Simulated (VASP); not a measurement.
# CO2 in VASP: a series of runs

The runs below take CO2 through single point, with PBE.

All numbers are computed with VASP 6.6.1; they aren't measurements. Logs are shortened: lines on timing, memory, paths and dates and some standing lists are left out, and cuts for length are marked.

## (1) The cell of the first run

It takes space group Pbca (No. 61, orthorhombic). The conventional cell has a = 6.086 Å, b = 6.234 Å, c = 6.234 Å, α = 90.00°, β = 90.00°, γ = 90.00°. C (site symmetry -1) has 2 O at 1.19 Å within 1.6 Å. Within 1.6 Å of O (site symmetry 1) lie 1 C at 1.19 Å.

## (2) Single point, PBE (19.71 Å³/atom)

Input file INCAR:

```
  ALGO = Normal
  EDIFF = 1E-6
  ENCUT = 520
  GGA = PE
  ISIF = 2
  ISMEAR = 0
  LASPH = T
  LCHARG = T
  LELF = T
  LREAL = F
  LVHAR = T
  LWAVE = F
  NBANDS = 44
  NELM = 100
  PREC = Accurate
  SIGMA = 0.05
```

Input file KPOINTS:

```
k-points
0
Gamma
  4 4 4
```

Input file POSCAR:

```
CO2
1.0
    6.2341371962      0.0000000000      0.0000000000
    0.0000000000      6.2341371962      0.0000000000
    0.0000000000      0.0000000000      6.0857647309
C O
4 8
Direct
    0.0000000000      0.0000000000      0.0000000000
    0.5000000000      0.0000000000      0.5000000000
    0.5000000000      0.5000000000      0.0000000000
    0.0000000000      0.5000000000      0.5000000000
    0.1114834447      0.1114834447      0.1114834447
    0.3885165553      0.8885165553      0.6114834447
    0.6114834447      0.3885165553      0.8885165553
    0.8885165553      0.6114834447      0.3885165553
    0.8885165553      0.8885165553      0.8885165553
    0.6114834447      0.1114834447      0.3885165553
    0.3885165553      0.6114834447      0.1114834447
    0.1114834447      0.3885165553      0.6114834447
```

Potentials or basis: VASP PAW PBE potentials, release 64 (C, O).

Command:

```
> cat potpaw_PBE.64/C/POTCAR potpaw_PBE.64/O/POTCAR > POTCAR
> mpirun -np 1 vasp_std > vasp.out
```

OUTCAR:

```text
EDIFF = 1E-6
   ENCUT = 520
   GGA = PE
   ISIF = 2
   ISMEAR = 0
   LASPH = T
   LREAL = F
   NELM = 100
   PREC = Accurate

 ion  position               nearest neighbor table
   1  0.000  0.000  0.000-   5 1.19   9 1.19
   2  0.500  0.000  0.500-   6 1.19  10 1.19
   3  0.500  0.500  0.000-   7 1.19  11 1.19
   4  0.000  0.500  0.500-   8 1.19  12 1.19
   5  0.111  0.111  0.111-   1 1.19
   6  0.389  0.889  0.611-   2 1.19
   7  0.611  0.389  0.889-   3 1.19
   8  0.889  0.611  0.389-   4 1.19
   9  0.889  0.889  0.889-   1 1.19
  10  0.611  0.111  0.389-   2 1.19
  11  0.389  0.611  0.111-   3 1.19
  12  0.111  0.389  0.611-   4 1.19

  LATTYP: Found a simple tetragonal cell.
 ALAT       =     6.2341371962
 C/A-ratio  =     0.9762000000

  Lattice vectors:

 A1 = (   6.2341371962,   0.0000000000,   0.0000000000)
 A2 = (   0.0000000000,   6.2341371962,   0.0000000000)
 A3 = (   0.0000000000,   0.0000000000,   6.0857647309)

Analysis of symmetry for initial positions (statically):
=====================================================================
 Subroutine PRICEL returns:
 Original cell was already a primitive cell.

 Routine SETGRP: Setting up the symmetry group for a
 simple tetragonal supercell.

 Subroutine GETGRP returns: Found  8 space group operations
 (whereof  2 operations were pure point group operations)
 out of a pool of 16 trial point group operations.

The static configuration has the point symmetry S_2 .
 The point group associated with its full space group is D_2h.

Analysis of symmetry for dynamics (positions and initial velocities):
=====================================================================
 Subroutine PRICEL returns:
 Original cell was already a primitive cell.

 Routine SETGRP: Setting up the symmetry group for a
 simple tetragonal supercell.

 Subroutine GETGRP returns: Found  8 space group operations
 (whereof  2 operations were pure point group operations)
 out of a pool of 16 trial point group operations.

The dynamic configuration has the point symmetry S_2 .
 The point group associated with its full space group is D_2h.

 Subroutine INISYM returns: Found  8 space group operations
 (whereof  2 operations are pure point group operations),
[... 123 lines left out ...]
   ISYM   =      2    0-nonsym 1-usesym 2-fastsym
   POTIM  = 0.5000    time-step for ionic-motion
   TEBEG  =    0.0;   TEEND  =   0.0 temperature during run
   PSTRESS=    0.0 pullay stress
   NELECT =      64.0000    total number of electrons
   NUPDOWN=      -1.0000    fix difference up-down
   EMIN   =  10.00;   EMAX   =-10.00  energy-range for DOS
   EFERMI =   0.00;   METHOD = LEGACY
   ISMEAR =     0;   SIGMA  =   0.05  broadening in eV -4-tet -1-fermi 0-gaus
   EFERMI_NEDOS =   21; number of points for ismear=-14 and -15
   IALGO  =     38    algorithm
   IMIX   =      4    mixing-type and parameters
     AMIX     =   0.40;   BMIX     =  1.00
     AMIX_MAG =   1.60;   BMIX_MAG =  1.00
  volume/ion in A,a.u.               =      19.71       133.01
  Fermi-wavevector in a.u.,A,eV,Ry     =   1.058877  2.000987 15.255132  1.121221
  Thomas-Fermi vector in A             =   2.194202
   LORBIT       =      0    0 simple, 1 ext, 2 COOP (PROOUT), +10 PAW based schemes
   GGA     = PE    functional components
   LHFCALC =     F    Hartree Fock is set to
   AEXX    =    0.0000 exact exchange contribution
   IVDW    =     0    specifies the selected vdW correction
   LEPSILON=     F    determine dielectric tensor
   LRPA    =     F    only Hartree local field effects (RPA)
 non-spin polarized calculation
 Gauss-broadening in eV      SIGMA  =   0.05
  energy-cutoff  :      520.00
  volume of cell :      236.52
 maximum number of plane-waves:      6408
 NGX is ok and might be reduce to    48

 number of electron      63.9999981 magnetization

 Free energy of the ion-electron system (eV)
  ---------------------------------------------------
  ext. energy  EPLUGINS =         0.00000000
  ---------------------------------------------------
  free energy    TOTEN  =       -92.14450635 eV

  energy without entropy =      -92.14450635  energy(sigma->0) =      -92.14450635

 E-fermi :  -4.7883     XC(G=0):  -6.6683

 val. band max:       -5.0371240315   @ k =   0.0000   0.0000   0.0000
 cond. band min:       1.3701453435   @ k =   0.0000   0.0000   0.0000
 fundamental gap:      6.4072693750
 Fermi energy:        -4.7882833473

 k-point     1 :       0.0000    0.0000    0.0000
  band No.  band energies     occupation
      1     -25.1157      2.00000
      2     -25.0437      2.00000
      3     -25.0431      2.00000
      4     -25.0392      2.00000
      5     -24.0677      2.00000
      6     -24.0672      2.00000
[... 1117 lines left out ...]
     43       4.4473      0.00000
     44       4.4473      0.00000

 [... further k-points ...]

------------------------ aborting loop because EDIFF is reached ----------------------------------------

  FORCE on cell =-STRESS in cart. coord.  units (eV):
  Direction    XX          YY          ZZ          XY          YZ          ZX
  --------------------------------------------------------------------------------------
  -------------------------------------------------------------------------------------
  Total       -6.1291871     -6.1259279     -5.7699355      0.0000000      0.0000000      0.0000000
  in kB      -41.5188764    -41.4967983    -39.0853200      0.0000000      0.0000000      0.0000000
  external PRESSURE =     -40.7003316 kB  Pullay stress =       0.0000000 kB

 VOLUME and BASIS-vectors are now :
 -----------------------------------------------------------------------------
  energy-cutoff  :      520.00
  volume of cell :      236.52
      direct lattice vectors                 reciprocal lattice vectors
     6.234137196  0.000000000  0.000000000     0.160407121  0.000000000  0.000000000
     0.000000000  6.234137196  0.000000000     0.000000000  0.160407121  0.000000000
     0.000000000  0.000000000  6.085764731     0.000000000  0.000000000  0.164317887

 POSITION                                       TOTAL-FORCE (eV/Angst)
 -----------------------------------------------------------------------------------
      0.00000      0.00000      0.00000        -0.000000     -0.000000      0.000000
      3.11707      0.00000      3.04288        -0.000000     -0.000000      0.000000
      3.11707      3.11707      0.00000        -0.000000     -0.000000      0.000000
      0.00000      3.11707      3.04288        -0.000000     -0.000000      0.000000
      0.69500      0.69500      0.67846        -1.022219     -1.024614     -0.995404
      2.42207      5.53913      3.72134         1.022219      1.024614     -0.995404
      3.81207      2.42207      5.40730        -1.022219      1.024614      0.995404
      5.53913      3.81207      2.36442         1.022219     -1.024614      0.995404
      5.53913      5.53913      5.40730         1.022219      1.024614      0.995404
      3.81207      0.69500      2.36442        -1.022219     -1.024614      0.995404
      2.42207      3.81207      0.67846         1.022219     -1.024614     -0.995404
      0.69500      2.42207      3.72134        -1.022219      1.024614     -0.995404
 -----------------------------------------------------------------------------------
    total drift:                                0.000000      0.000000      0.000000

  FREE ENERGIE OF THE ION-ELECTRON SYSTEM (eV)
  ---------------------------------------------------
  free  energy   TOTEN  =       -92.1445063455 eV

  energy  without entropy=      -92.1445063455  energy(sigma->0) =      -92.14450635
```

OSZICAR:

```text
N       E                     dE             d eps       ncg     rms          rms(c)
DAV:   1     0.442173521376E+03    0.44217E+03   -0.31577E+04  2416   0.128E+03
DAV:   2    -0.586038264271E+02   -0.50078E+03   -0.48766E+03  3140   0.307E+02
DAV:   3    -0.976556715862E+02   -0.39052E+02   -0.38767E+02  2824   0.914E+01
DAV:   4    -0.982248894100E+02   -0.56922E+00   -0.56532E+00  2820   0.120E+01
DAV:   5    -0.982358172926E+02   -0.10928E-01   -0.10921E-01  2708   0.162E+00    0.184E+01
DAV:   6    -0.926532281257E+02    0.55826E+01   -0.18649E+01  2716   0.225E+01    0.847E+00
DAV:   7    -0.922688948548E+02    0.38433E+00   -0.11480E+00  2700   0.584E+00    0.479E+00
DAV:   8    -0.921593557567E+02    0.10954E+00   -0.69646E-01  2700   0.374E+00    0.103E+00
DAV:   9    -0.921435281621E+02    0.15828E-01   -0.49204E-02  2592   0.123E+00    0.413E-01
DAV:  10    -0.921442098092E+02   -0.68165E-03   -0.11330E-02  2796   0.482E-01    0.788E-02
DAV:  11    -0.921444503817E+02   -0.24057E-03   -0.28793E-04  2572   0.942E-02    0.327E-02
DAV:  12    -0.921445060023E+02   -0.55621E-04   -0.49982E-05  2788   0.388E-02    0.523E-03
DAV:  13    -0.921445063455E+02   -0.34312E-06   -0.15149E-06  1896   0.701E-03
   1 F= -.92144506E+02 E0= -.92144506E+02  d E =-.868133E-14
```

Wall time 4.7 min (1 thread of AMD EPYC 7R13 (Zen 3), shared host); peak memory 0.4 GiB.

Results:

| Item | Value |
| --- | --- |
| Free energy | -92.1445 eV |
| Pressure | -4.1 GPa |
| Largest force | 1.757 eV/Å |
| Band gap on the k mesh | 6.41 eV |

Forces on the atoms (eV/Å):
```
C    0.000  0.000  0.000
C    0.000  0.000  0.000
C    0.000  0.000  0.000
C    0.000  0.000  0.000
O   -1.022 -1.025 -0.995
O    1.022  1.025 -0.995
O   -1.022  1.025  0.995
O    1.022 -1.025  0.995
O    1.022  1.025  0.995
O   -1.022 -1.025  0.995
O    1.022 -1.025 -0.995
O   -1.022  1.025 -0.995
```

Stress tensor (GPa, compression positive):
```
-4.15  0.00  0.00
 0.00 -4.15  0.00
 0.00  0.00 -3.91
```

Levels at points of the mesh, in eV from the valence-band top:
```tsv
k point	band 28	band 29	band 30	band 31	band 32	band 33	band 34	band 35	band 36	band 37
(0.00, 0.00, 0.00)	-0.11	-0.11	-0.11	-0.03	0.00	6.41	7.79	7.80	7.82	7.92
(0.50, 0.00, 0.00)	-0.19	-0.16	-0.16	-0.05	-0.05	7.62	7.62	7.75	7.75	7.95
(0.00, 0.50, 0.00)	-0.19	-0.16	-0.16	-0.05	-0.05	7.62	7.62	7.77	7.77	7.93
(0.50, 0.50, 0.00)	-0.17	-0.16	-0.16	-0.16	-0.16	7.75	7.75	7.75	7.75	8.16
(0.00, 0.00, 0.50)	-0.18	-0.16	-0.16	-0.06	-0.06	7.67	7.67	7.77	7.77	7.95
(0.50, 0.00, 0.50)	-0.17	-0.16	-0.16	-0.16	-0.16	7.74	7.74	7.74	7.74	8.17
(0.00, 0.50, 0.50)	-0.18	-0.15	-0.15	-0.15	-0.15	7.75	7.75	7.75	7.75	8.17
(0.50, 0.50, 0.50)	-0.18	-0.16	-0.16	-0.16	-0.16	7.77	7.77	7.77	7.77	8.29
```

Caveat: the cell stands under tension; this functional lacks dispersion, which holds the molecules together, so the pressure and a relaxed volume are unreliable; forces of over 1 eV/Å act on the atoms, so gaps and moduli don't describe the material at rest.

## (3) Single point, PBE (19.12 Å³/atom)

This run uses another cell than the first one, of 19.12 Å³/atom.

Input file INCAR:

```
SYSTEM = CO2
ALGO     = Normal         ! electronic algorithm
EDIFF    = 1E-7           ! SCF threshold, eV
ENCUT    = 520            ! plane-wave cutoff, eV
GGA      = PE             ! functional
ISIF     = 2              ! what is computed and relaxed
ISMEAR   = 0              ! smearing method
LASPH    = .TRUE.         ! aspherical terms in the spheres
LCHARG   = .TRUE.         ! write CHGCAR
LELF     = .TRUE.         ! ELF
LREAL    = .FALSE.        ! projectors in reciprocal space
LVHAR    = .TRUE.       
LWAVE    = .FALSE.        ! write WAVECAR
NBANDS   = 44             ! bands
NELM     = 80             ! most SCF steps
PREC     = Accurate       ! precision mode
SIGMA    = 0.05           ! smearing width, eV
```

Input file KPOINTS:

```
k-points
0
G
  4 4 4
  0 0 0
```

POSCAR, as its differences from that of step 2:

```diff
@@ -2,5 +2,5 @@
 1.0
-    6.2341371962      0.0000000000      0.0000000000
-    0.0000000000      6.2341371962      0.0000000000
-    0.0000000000      0.0000000000      6.0857647309
+    6.0726344473      0.0000000000      0.0000000000
+    0.0000000000      6.0726344473      0.0000000000
+    0.0000000000      0.0000000000      6.2208067278
 C O
```

Potentials or basis: VASP PAW PBE potentials, release 64 (C, O).

Command:

```
> cat potpaw_PBE.64/C/POTCAR potpaw_PBE.64/O/POTCAR > POTCAR
> mpirun -np 1 vasp_std > vasp.out
```

OUTCAR:

```text
SYSTEM = CO2
   EDIFF = 1E-7
   ENCUT = 520
   GGA = PE
   ISIF = 2
   ISMEAR = 0
   LASPH = .TRUE.
   LREAL = .FALSE.
   NELM = 80
   PREC = Accurate

 ion  position               nearest neighbor table
   1  0.000  0.000  0.000-   5 1.18   9 1.18
   2  0.500  0.000  0.500-   6 1.18  10 1.18
   3  0.500  0.500  0.000-   7 1.18  11 1.18
   4  0.000  0.500  0.500-   8 1.18  12 1.18
   5  0.111  0.111  0.111-   1 1.18
   6  0.389  0.889  0.611-   2 1.18
   7  0.611  0.389  0.889-   3 1.18
   8  0.889  0.611  0.389-   4 1.18
   9  0.889  0.889  0.889-   1 1.18
  10  0.611  0.111  0.389-   2 1.18
  11  0.389  0.611  0.111-   3 1.18
  12  0.111  0.389  0.611-   4 1.18

  LATTYP: Found a simple tetragonal cell.
 ALAT       =     6.0726344473
 C/A-ratio  =     1.0244000000

  Lattice vectors:

 A1 = (   6.0726344473,   0.0000000000,   0.0000000000)
 A2 = (   0.0000000000,   6.0726344473,   0.0000000000)
 A3 = (   0.0000000000,   0.0000000000,   6.2208067278)

Analysis of symmetry for initial positions (statically):
=====================================================================
 Subroutine PRICEL returns:
 Original cell was already a primitive cell.

 Routine SETGRP: Setting up the symmetry group for a
 simple tetragonal supercell.

 Subroutine GETGRP returns: Found  8 space group operations
 (whereof  2 operations were pure point group operations)
 out of a pool of 16 trial point group operations.

The static configuration has the point symmetry S_2 .
 The point group associated with its full space group is D_2h.

Analysis of symmetry for dynamics (positions and initial velocities):
=====================================================================
 Subroutine PRICEL returns:
[... 156 lines left out ...]
   LHFCALC =     F    Hartree Fock is set to
   AEXX    =    0.0000 exact exchange contribution
   IVDW    =     0    specifies the selected vdW correction
   LEPSILON=     F    determine dielectric tensor
   LRPA    =     F    only Hartree local field effects (RPA)
 non-spin polarized calculation
 Gauss-broadening in eV      SIGMA  =   0.05
  energy-cutoff  :      520.00
  volume of cell :      229.40
 maximum number of plane-waves:      6200
 NGX is ok and might be reduce to    48

 number of electron      63.9999990 magnetization

 Free energy of the ion-electron system (eV)
  ---------------------------------------------------
  ext. energy  EPLUGINS =         0.00000000
  ---------------------------------------------------
  free energy    TOTEN  =       -92.26424813 eV

  energy without entropy =      -92.26424813  energy(sigma->0) =      -92.26424813

 E-fermi :  -4.6497     XC(G=0):  -6.7696

 val. band max:       -4.9294347862   @ k =   0.0000   0.0000   0.0000
 cond. band min:       1.5739468198   @ k =   0.0000   0.0000   0.0000
 fundamental gap:      6.5033816061
 Fermi energy:        -4.6496650261

 k-point     1 :       0.0000    0.0000    0.0000
  band No.  band energies     occupation
      1     -25.1560      2.00000
      2     -25.0795      2.00000
      3     -25.0752      2.00000
      4     -25.0745      2.00000
      5     -24.1042      2.00000
      6     -24.1006      2.00000
[... 1117 lines left out ...]
     43       4.7843      0.00000
     44       4.7843      0.00000

 [... further k-points ...]

------------------------ aborting loop because EDIFF is reached ----------------------------------------

  FORCE on cell =-STRESS in cart. coord.  units (eV):
  Direction    XX          YY          ZZ          XY          YZ          ZX
  --------------------------------------------------------------------------------------
  -------------------------------------------------------------------------------------
  Total       -2.2908621     -2.2872404     -2.4863948      0.0000000      0.0000000      0.0000000
  in kB      -15.9995788    -15.9742841    -17.3651960      0.0000000      0.0000000      0.0000000
  external PRESSURE =     -16.4463530 kB  Pullay stress =       0.0000000 kB

 VOLUME and BASIS-vectors are now :
 -----------------------------------------------------------------------------
  energy-cutoff  :      520.00
  volume of cell :      229.40
      direct lattice vectors                 reciprocal lattice vectors
     6.072634447  0.000000000  0.000000000     0.164673176  0.000000000  0.000000000
     0.000000000  6.072634447  0.000000000     0.000000000  0.164673176  0.000000000
     0.000000000  0.000000000  6.220806728     0.000000000  0.000000000  0.160750855

 POSITION                                       TOTAL-FORCE (eV/Angst)
 -----------------------------------------------------------------------------------
      0.00000      0.00000      0.00000        -0.000000      0.000000      0.000000
      3.03632      0.00000      3.11040        -0.000000      0.000000      0.000000
      3.03632      3.03632      0.00000        -0.000000      0.000000      0.000000
      0.00000      3.03632      3.11040        -0.000000      0.000000      0.000000
      0.67700      0.67700      0.69352        -0.360444     -0.357659     -0.371626
      2.35932      5.39564      3.80392         0.360444      0.357659     -0.371626
      3.71332      2.35932      5.52729        -0.360444      0.357659      0.371626
      5.39564      3.71332      2.41689         0.360444     -0.357659      0.371626
      5.39564      5.39564      5.52729         0.360444      0.357659      0.371626
      3.71332      0.67700      2.41689        -0.360444     -0.357659      0.371626
      2.35932      3.71332      0.69352         0.360444     -0.357659     -0.371626
      0.67700      2.35932      3.80392        -0.360444      0.357659     -0.371626
 -----------------------------------------------------------------------------------
    total drift:                               -0.000000      0.000000      0.000000

  FREE ENERGIE OF THE ION-ELECTRON SYSTEM (eV)
  ---------------------------------------------------
  free  energy   TOTEN  =       -92.2642481273 eV

  energy  without entropy=      -92.2642481273  energy(sigma->0) =      -92.26424813
```

Run time: 97 s. Hardware: 1 thread of Intel Xeon 6975P-C (Granite Rapids), shared host; peak memory 0.43 GiB.

What came out:

| Item | Value |
| --- | --- |
| Free energy | -92.2642 eV |
| Pressure | -1.6 GPa |
| Largest force | 0.629 eV/Å |
| Band gap on the k mesh | 6.50 eV |

Forces in eV/Å, atoms in the order of the input:
```
C    0.000  0.000  0.000
C    0.000  0.000  0.000
C    0.000  0.000  0.000
C    0.000  0.000  0.000
O   -0.360 -0.358 -0.372
O    0.360  0.358 -0.372
O   -0.360  0.358  0.372
O    0.360 -0.358  0.372
O    0.360  0.358  0.372
O   -0.360 -0.358  0.372
O    0.360 -0.358 -0.372
O   -0.360  0.358 -0.372
```

Levels at points of the mesh, in eV from the valence-band top:
| k point | band 30 | band 31 | band 32 | band 33 | band 34 | band 35 |
| --- | --- | --- | --- | --- | --- | --- |
| (0.00, 0.00, 0.00) | -0.11 | -0.03 | 0.00 | 6.50 | 7.98 | 8.00 |
| (0.50, 0.00, 0.00) | -0.17 | -0.06 | -0.06 | 7.78 | 7.78 | 7.96 |
| (0.00, 0.50, 0.00) | -0.17 | -0.06 | -0.06 | 7.78 | 7.78 | 7.93 |
| (0.50, 0.50, 0.00) | -0.16 | -0.16 | -0.16 | 7.92 | 7.92 | 7.92 |
| (0.00, 0.00, 0.50) | -0.17 | -0.05 | -0.05 | 7.72 | 7.72 | 7.94 |
| (0.50, 0.00, 0.50) | -0.16 | -0.16 | -0.16 | 7.93 | 7.93 | 7.93 |
| (0.00, 0.50, 0.50) | -0.17 | -0.17 | -0.17 | 7.92 | 7.92 | 7.92 |
| (0.50, 0.50, 0.50) | -0.17 | -0.17 | -0.17 | 7.96 | 7.96 | 7.96 |

Caveat: this functional lacks dispersion, which holds the molecules together, so the pressure and a relaxed volume are unreliable. A k mesh can miss the band edges.

(Continued in part 2 of 2.)
